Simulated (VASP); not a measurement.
# Y (P6_3/mmc) in VASP: notebook

The runs below take Y through single point, with PBEsol.

Program: VASP 6.6.1. These are calculated values, not measurements. Logs are shortened: lines on timing, memory, paths and dates and some standing lists are left out, and cuts for length are marked.

## 1. The cell of the first run

It takes space group P6_3/mmc (No. 194, hexagonal). Conventional cell: a = 3.608 Å, b = 3.608 Å, c = 5.845 Å, α = 90.00°, β = 90.00°, γ = 120.00°. Within 4.7 Å of Y (site symmetry -6m2) lie 12 Y at 3.59 to 3.61 Å.

## 2. Single point, PBEsol

The input, INCAR:

```
SYSTEM = Y
ALGO = Normal
EDIFF = 1E-6
ENCUT = 500
GGA = PS
GGA_COMPAT = .FALSE.
ISIF = 2
ISMEAR = -1
LASPH = .TRUE.
LCHARG = .FALSE.
LREAL = .FALSE.
LWAVE = .FALSE.
NBANDS = 18
NELM = 120
PREC = Accurate
SIGMA = 0.0816
```

The input, KPOINTS:

```
k-points
0
G
  8 8 5
  0 0 0
```

The input, POSCAR:

```
Y
1.0
    3.6077462290      0.0000000000      0.0000000000
   -1.8038731145      3.1243998848      0.0000000000
    0.0000000000      0.0000000000      5.8445488911
Y
2
Direct
    0.3333333330      0.6666666670      0.2500000000
    0.6666666670      0.3333333330      0.7500000000
```

Potentials or basis: VASP PAW PBE potentials, release 64 (Y_sv).

Run with:

```console
$ cat potpaw_PBE.64/Y_sv/POTCAR > POTCAR
$ mpirun -np 1 vasp_std > vasp.out
```

OUTCAR:

```text
SYSTEM = Y
   EDIFF = 1E-6
   ENCUT = 500
   GGA = PS
   ISIF = 2
   ISMEAR = -1
   LASPH = .TRUE.
   LREAL = .FALSE.
   NELM = 120
   PREC = Accurate

 ion  position               nearest neighbor table
   1  0.333  0.667  0.250-   2 3.59   2 3.59   2 3.59   2 3.59   2 3.59   2 3.59
   2  0.667  0.333  0.750-   1 3.59   1 3.59   1 3.59   1 3.59   1 3.59   1 3.59

  LATTYP: Found a hexagonal cell.
 ALAT       =     3.6077462290
 C/A-ratio  =     1.6200000000

  Lattice vectors:

 A1 = (   3.6077462290,   0.0000000000,   0.0000000000)
 A2 = (  -1.8038731145,   3.1243998848,   0.0000000000)
 A3 = (   0.0000000000,   0.0000000000,   5.8445488911)

Analysis of symmetry for initial positions (statically):
=====================================================================
 Subroutine PRICEL returns:
 Original cell was already a primitive cell.

 Routine SETGRP: Setting up the symmetry group for a
 hexagonal supercell.

 Subroutine GETGRP returns: Found 24 space group operations
 (whereof 12 operations were pure point group operations)
 out of a pool of 24 trial point group operations.

The static configuration has the point symmetry D_3d.
 The point group associated with its full space group is D_6h.

Analysis of symmetry for dynamics (positions and initial velocities):
=====================================================================
 Subroutine PRICEL returns:
 Original cell was already a primitive cell.

 Routine SETGRP: Setting up the symmetry group for a
 hexagonal supercell.

 Subroutine GETGRP returns: Found 24 space group operations
 (whereof 12 operations were pure point group operations)
 out of a pool of 24 trial point group operations.

The dynamic configuration has the point symmetry D_3d.
 The point group associated with its full space group is D_6h.

 Subroutine INISYM returns: Found 24 space group operations
 (whereof 12 operations are pure point group operations),
 and found     1 'primitive' translations

----------------------------------------------------------------------------------------

                                     Primitive cell

  volume of cell :      65.8800

  direct lattice vectors                    reciprocal lattice vectors
     3.607746229  0.000000000  0.000000000     0.277181358  0.160030732  0.000000000
    -1.803873114  3.124399885  0.000000000     0.000000000  0.320061464  0.000000000
     0.000000000  0.000000000  5.844548891     0.000000000  0.000000000  0.171099604

  length of vectors
     3.607746229  3.607746229  5.844548891     0.320061464  0.320061464  0.171099604

  position of ions in fractional coordinates (direct lattice)
     0.333333333  0.666666667  0.250000000
     0.666666667  0.333333333  0.750000000

  ion indices of the primitive-cell ions
   primitive index   ion index
                 1           1
                 2           2

----------------------------------------------------------------------------------------

 KPOINTS: k-points

Automatic generation of k-mesh.
 Grid dimensions read from file:
 generate k-points for:    8    8    5

 Generating k-lattice:

  Cartesian coordinates                     Fractional coordinates (reciprocal lattice)
     0.034647670  0.020003841  0.000000000     0.125000000  0.000000000  0.000000000
     0.000000000  0.040007683  0.000000000     0.000000000  0.125000000  0.000000000
     0.000000000  0.000000000  0.034219921     0.000000000  0.000000000  0.200000000

  Length of vectors
     0.040007683  0.040007683  0.034219921

  Shift w.r.t. Gamma in fractional coordinates (k-lattice)
     0.000000000  0.000000000  0.000000000

 Subroutine IBZKPT returns following result:
 ===========================================

 Found     30 irreducible k-points:

 Following reciprocal coordinates:
            Coordinates               Weight
  0.000000  0.000000  0.000000      1.000000
  0.125000  0.000000  0.000000      6.000000
  0.250000  0.000000  0.000000      6.000000
  0.375000  0.000000  0.000000      6.000000
  0.500000  0.000000  0.000000      3.000000
  0.125000  0.125000  0.000000      6.000000
[... 16 lines left out ...]
  0.250000  0.000000  0.400000     12.000000
  0.375000  0.000000  0.400000     12.000000
 [... further k-points ...]
   k-points           NKPTS =     30   k-points in BZ     NKDIM =     30   number of bands    NBANDS=     18
   number of dos      NEDOS =    301   number of ions     NIONS =      2
   total plane-waves  NPLWV =  37632
   dimension x,y,z NGX =    28 NGY =   28 NGZ =   48
   dimension x,y,z NGXF=    56 NGYF=   56 NGZF=   96
   ions per type =               2
   NGX,Y,Z   is equivalent  to a cutoff of  12.90, 12.90, 13.65 a.u.
   NGXF,Y,Z  is equivalent  to a cutoff of  25.80, 25.80, 27.31 a.u.
 SYSTEM =  Y
   PREC   = accura    normal or accurate (medium, high low for compatibility)
   ISTART =      0    job   : 0-new  1-cont  2-samecut
   ICHARG =      2    charge: 1-file 2-atom 10-const
   ISPIN  =      1    spin polarized calculation?
   LNONCOLLINEAR =      F non collinear calculations
   LSORBIT =      F    spin-orbit coupling
   LASPH  =      T    aspherical Exc in radial PAW
   ENCUT  =  500.0 eV  36.75 Ry    6.06 a.u.   6.58  6.58 10.66*2*pi/ulx,y,z
   NELM   =    120;   NELMIN=  2; NELMDL= -5     # of ELM steps
   EDIFF  = 0.1E-05   stopping-criterion for ELM
   LREAL  =      F    real-space projection
   EDIFFG = 0.1E-04   stopping-criterion for IOM
   NSW    =      0    number of steps for IOM
   IBRION =     -1    ionic relax: 0-MD 1-quasi-New 2-CG
   NFREE  =      0    steps in history (QN), initial steepest desc. (CG)
   ISIF   =      2    stress and relaxation
   ISYM   =      2    0-nonsym 1-usesym 2-fastsym
   POTIM  = 0.5000    time-step for ionic-motion
   TEBEG  =    0.0;   TEEND  =   0.0 temperature during run
   PSTRESS=    0.0 pullay stress
   NELECT =      22.0000    total number of electrons
   NUPDOWN=      -1.0000    fix difference up-down
   EMIN   =  10.00;   EMAX   =-10.00  energy-range for DOS
   EFERMI =   0.00;   METHOD = LEGACY
   ISMEAR =    -1;   SIGMA  =   0.08  broadening in eV -4-tet -1-fermi 0-gaus
   EFERMI_NEDOS =   21; number of points for ismear=-14 and -15
   IALGO  =     38    algorithm
   IMIX   =      4    mixing-type and parameters
     AMIX     =   0.40;   BMIX     =  1.00
     AMIX_MAG =   1.60;   BMIX_MAG =  1.00
  volume/ion in A,a.u.               =      32.94       222.29
  Fermi-wavevector in a.u.,A,eV,Ry     =   1.135790  2.146331 17.551759  1.290018
  Thomas-Fermi vector in A             =   2.272494
   LORBIT       =      0    0 simple, 1 ext, 2 COOP (PROOUT), +10 PAW based schemes
   GGA     = PS    functional components
   LHFCALC =     F    Hartree Fock is set to
   AEXX    =    0.0000 exact exchange contribution
   IVDW    =     0    specifies the selected vdW correction
   LEPSILON=     F    determine dielectric tensor
   LRPA    =     F    only Hartree local field effects (RPA)
 non-spin polarized calculation
  energy-cutoff  :      500.00
  volume of cell :       65.88
 maximum number of plane-waves:      1713
 NGX is ok and might be reduce to    28

 number of electron      22.0000000 magnetization

 Free energy of the ion-electron system (eV)
  ---------------------------------------------------
  ext. energy  EPLUGINS =         0.00000000
  ---------------------------------------------------
  free energy    TOTEN  =       -13.64303500 eV

  energy without entropy =      -13.54941383  energy(sigma->0) =      -13.59622442

 E-fermi :   2.8783     XC(G=0):  -9.5223

 val. band max:        2.8718151078   @ k =   0.1250   0.1250   0.0000
 cond. band min:       2.8783687230   @ k =   0.3750   0.2500   0.4000
 fundamental gap:      0.0065536152
 Fermi energy:         2.8782598436

 k-point     1 :       0.0000    0.0000    0.0000
  band No.  band energies     occupation
      1     -39.7257      2.00000
      2     -39.6614      2.00000
      3     -20.0007      2.00000
      4     -19.5255      2.00000
      5     -19.5255      2.00000
      6     -19.4500      2.00000
[... 10 lines left out ...]
     17       5.8213      0.00000
     18       5.8213      0.00000

 k-point     2 :       0.1250    0.0000    0.0000
  band No.  band energies     occupation
      1     -39.7177      2.00000
      2     -39.6577      2.00000
      3     -19.9736      2.00000
      4     -19.5864      2.00000
      5     -19.5447      2.00000
      6     -19.5129      2.00000
[... 10 lines left out ...]
     17       5.5033      0.00000
     18       5.5297      0.00000

 k-point     3 :       0.2500    0.0000    0.0000
  band No.  band energies     occupation
      1     -39.6976      2.00000
      2     -39.6497      2.00000
      3     -19.9010      2.00000
      4     -19.7336      2.00000
      5     -19.6581      2.00000
      6     -19.5888      2.00000
[... 10 lines left out ...]
     17       5.8821      0.00000
     18       6.3464      0.00000

 k-point     4 :       0.3750    0.0000    0.0000
  band No.  band energies     occupation
      1     -39.6752      2.00000
      2     -39.6438      2.00000
      3     -19.8805      2.00000
      4     -19.8089      2.00000
      5     -19.7952      2.00000
      6     -19.6307      2.00000
[... 375 lines left out ...]
      4     -19.6670      2.00000
      5     -19.5466      2.00000
      6     -19.5153      2.00000
[... 10 lines left out ...]
     17       6.7386      0.00000
     18       6.7930      0.00000

 k-point    23 :       0.2500    0.0000    0.4000
  band No.  band energies     occupation
      1     -39.6811      2.00000
      2     -39.6663      2.00000
      3     -19.8426      2.00000
      4     -19.7701      2.00000
      5     -19.6222      2.00000
      6     -19.5525      2.00000
[... 10 lines left out ...]
     17       6.7948      0.00000
     18       6.8339      0.00000

 k-point    24 :       0.3750    0.0000    0.4000
  band No.  band energies     occupation
      1     -39.6643      2.00000
      2     -39.6546      2.00000
      3     -19.9328      2.00000
      4     -19.8960      2.00000
      5     -19.6300      2.00000
      6     -19.5889      2.00000
[... 10 lines left out ...]
     17       7.2709      0.00000
     18       7.5513      0.00000

 [... further k-points ...]

------------------------ aborting loop because EDIFF is reached ----------------------------------------

  FORCE on cell =-STRESS in cart. coord.  units (eV):
  Direction    XX          YY          ZZ          XY          YZ          ZX
  --------------------------------------------------------------------------------------
  -------------------------------------------------------------------------------------
  Total       -0.5667863     -0.5667863     -1.3843413      0.0000000      0.0000000      0.0000000
  in kB      -13.7840334    -13.7840334    -33.6666711      0.0000000      0.0000000      0.0000000
  external PRESSURE =     -20.4115793 kB  Pullay stress =       0.0000000 kB

 VOLUME and BASIS-vectors are now :
 -----------------------------------------------------------------------------
  energy-cutoff  :      500.00
  volume of cell :       65.88
      direct lattice vectors                 reciprocal lattice vectors
     3.607746229  0.000000000  0.000000000     0.277181358  0.160030732  0.000000000
    -1.803873114  3.124399885  0.000000000     0.000000000  0.320061464  0.000000000
     0.000000000  0.000000000  5.844548891     0.000000000  0.000000000  0.171099604

 POSITION                                       TOTAL-FORCE (eV/Angst)
 -----------------------------------------------------------------------------------
     -0.00000      2.08293      1.46114        -0.000000      0.000000      0.000000
      1.80387      1.04147      4.38341         0.000000     -0.000000      0.000000
 -----------------------------------------------------------------------------------
    total drift:                               -0.000000      0.000000     -0.000000

  FREE ENERGIE OF THE ION-ELECTRON SYSTEM (eV)
  ---------------------------------------------------
  free  energy   TOTEN  =       -13.6430350019 eV

  energy  without entropy=      -13.5494138328  energy(sigma->0) =      -13.59622442
```

Run time: 53 s. Hardware: 1 thread of Intel Xeon 8481C, shared host; peak memory 0.21 GiB.

What came out:

```yaml
Free_energy: -13.6430 eV
Pressure: -2.0 GPa
Band_gap_on_the_k_mesh: zero (bands 11 and 12 overlap by 1.06 eV)
```

Levels at points of the mesh, in eV from the Fermi level:
```
           k point  band 7  band 8  band 9  band 10  band 11  band 12  band 13  band 14  band 15  band 16
(0.00, 0.00, 0.00)  -22.33  -22.32   -4.71    -1.93     0.69     1.78     1.78     1.81     2.32     2.32
(0.50, 0.00, 0.00)  -22.45  -22.40   -1.66    -1.19    -0.86    -0.02     1.26     1.61     1.91     5.15
```

Caveat: the PAW data sets were made with another functional, which shifts forces and pressure a little.

## 3. Single point, PBEsol

The input, INCAR:

```
PREC = Accurate
ENCUT = 500
EDIFF = 1E-6
ISMEAR = -1
SIGMA = 0.0816
LREAL = False
LASPH = True
NELM = 120
ALGO = Normal
ISIF = 2
LWAVE = False
LCHARG = False
GGA = PS
NBANDS = 18
GGA_COMPAT = False
```

The input, KPOINTS:

```
Automatic mesh
0
Gamma
  8 8 5
```

POSCAR is that of step 2.

Potentials or basis: VASP PAW PBE potentials, release 64 (Y_sv).

Run with:

```console
$ cat potpaw_PBE.64/Y_sv/POTCAR > POTCAR
$ mpirun -np 1 vasp_std > vasp.out
```

It took 42 s on 1 thread of Intel Xeon 8481C, shared host; peak memory 0.21 GiB.

Results (log left out):

* Free energy: -13.6430 eV
* Pressure: -2.0 GPa
* Band gap on the k mesh: zero (bands 11 and 12 overlap by 1.06 eV)

Stress tensor (GPa, compression positive):
```
-1.38  0.00  0.00
 0.00 -1.38  0.00
 0.00  0.00 -3.37
```

Levels at points of the mesh, in eV from the Fermi level:
```csv
k point,band 9,band 10,band 11,band 12,band 13,band 14
"(0.00, 0.00, 0.00)",-4.71,-1.93,0.69,1.78,1.78,1.81
"(0.50, 0.00, 0.00)",-1.66,-1.19,-0.86,-0.02,1.26,1.61
```

Caveat: the PAW data sets were made with another functional, which shifts forces and pressure a little.
